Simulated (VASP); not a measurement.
**AlAsH2: single point with PBE+D3(BJ)**

System: AlAsH2, a slab with vacuum.

```
Al As H
1.0
     4.06768    0.00000    0.00000
    -2.03384    3.52271    0.00000
     0.00000    0.00000   32.00000
Al As H
1 1 2
Direct
  0.33333 0.66667 0.51206
  0.66667 0.33333 0.48718
  0.33333 0.66667 0.56164
  0.66667 0.33333 0.43975
```

```json
{
 "Program": "VASP 6.6.1",
 "Task": "single point",
 "Functional": "PBE",
 "Dispersion": "D3(BJ)",
 "Potentials or basis": "VASP PAW PBE potentials, release 64 (Al, As, H)",
 "Cutoff": "400 eV",
 "k mesh": "6 × 6 × 1",
 "Occupations": "gaussian, width 0.02 eV",
 "Spin": "non-collinear spin, zero start, spin-orbit coupling",
 "Starting moments": "[[0.0, 0.0, 0.0], [0.0, 0.0, 0.0], [0.0, 0.0, 0.0], [0.0, 0.0, 0.0]] μB",
 "Dipole correction": "yes",
 "Further INCAR settings": "ALGO = Normal; EDIFF = 1e-06; NBANDS = 24; NELMDL = -8"
}
```

- Largest force: 0.096 eV/Å
- Net moment: 0.00 μB per cell
- Valence electrons inside the program's atomic spheres: Al 0.80; As 2.90; H 0.55
- Dispersion energy per atom: -0.088 eV

Forces in eV/Å, atoms in the order of the input:
```
Al   0.000  0.000  0.003
As   0.000  0.000  0.085
H    0.000  0.000  0.008
H    0.000  0.000 -0.096
```

Moments on the atoms (μB; x, y, z):
```
Al  0.00 0.00 0.00
As  0.00 0.00 0.00
H   0.00 0.00 0.00
H   0.00 0.00 0.00
```

It took 6.7 min on 1 thread of Intel Xeon 8481C, on a shared host, peak memory 1.1 GiB.
